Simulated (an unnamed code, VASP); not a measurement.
One calculation of AlAs, two programs

Contents of INCAR:

```
PREC = Accurate
ENCUT = 450
EDIFF = 1E-7
ISMEAR = 0
SIGMA = 0.02
LREAL = F
LASPH = T
NELM = 120
ALGO = Normal
ISIF = 2
LWAVE = F
LCHARG = F
GGA = PE
IBRION = 2
NSW = 60
EDIFFG = -0.002
GGA_COMPAT = F
NELMIN = 4
```

Contents of KPOINTS:

```
Automatic mesh
0
Gamma
  9 9 9
```

The input POSCAR:

```
AlAs
1.0
   -0.0228210478      2.8469765911      2.8469765911
    2.8469765911     -0.0228210478      2.8469765911
    2.8469765911      2.8469765911     -0.0228210478
Al As
1 1
Direct
   -0.0006115861     -0.0006115861     -0.0006115861
    0.2506115861      0.2506115861      0.2506115861
```

Input for the unnamed code:

```yaml
crystal:
  lattice:
    - [-0.022821048, 2.8469765913, 2.8469765913]
    - [2.8469765913, -0.022821048, 2.8469765913]
    - [2.8469765913, 2.8469765913, -0.022821048]
  atoms:
    - { symbol: Al, position: [-0.0006115861, -0.0006115861, -0.0006115861] }
    - { symbol: As, position: [0.2506115861, 0.2506115861, 0.2506115861] }
basis:
  ecutwfc: 420
kpoints:
  mp_grid: { grid: [9, 9, 9] }
hamiltonian:
  xc: pbe
  pseudopotentials: { kind: paw }
scf:
  occupations: { method: gaussian, width: 0.02 }
output:
  forces: true
  stress: true
  eigenvalues: true
relax:
  adjacent_minimum: "off"
  f_tol: 0.002
  max_steps: 40
```

Change from the starting cell: strained cell.

Alike in both runs: task relaxation of the atoms; functional PBE; k mesh 9 × 9 × 9; occupations gaussian, width 0.02 eV; no spin polarisation.

```csv
,VASP,unnamed code
version,VASP 6.6.1,unnamed code
potentials or method,"VASP PAW PBE potentials, release 64 (Al, As), cutoff 450 eV","scalar-relativistic, plane waves, PAW"
valence electrons in the cell,8,18
```

```tsv
	VASP	unnamed code	unnamed code less VASP
gap on the k mesh at the Fermi level, each at its own relaxed structure (eV)	1.48	1.49	+0.010
```

VASP's potentials hold 8 valence electrons a cell and the unnamed code's 18, so a difference there can come from the potentials and not from the codes. The unnamed code's warnings: stress scf threshold loose.

How long it took:

- unnamed code: 2.7 s of wall time on 4 threads of an Intel Xeon Platinum 8259CL (Skylake/Cascade Lake), started by `dft run input.yaml --threads 4 --pin off --max-ram 8192MiB --backend cpu --events-out ev --progress --plain --runs-dir out`.

Each time is that of a single run on a host shared with other jobs, which can slow it. The unnamed code's time covers its whole relaxation, of 2 steps. The unnamed code was a development build. These times show the scale of the cost.
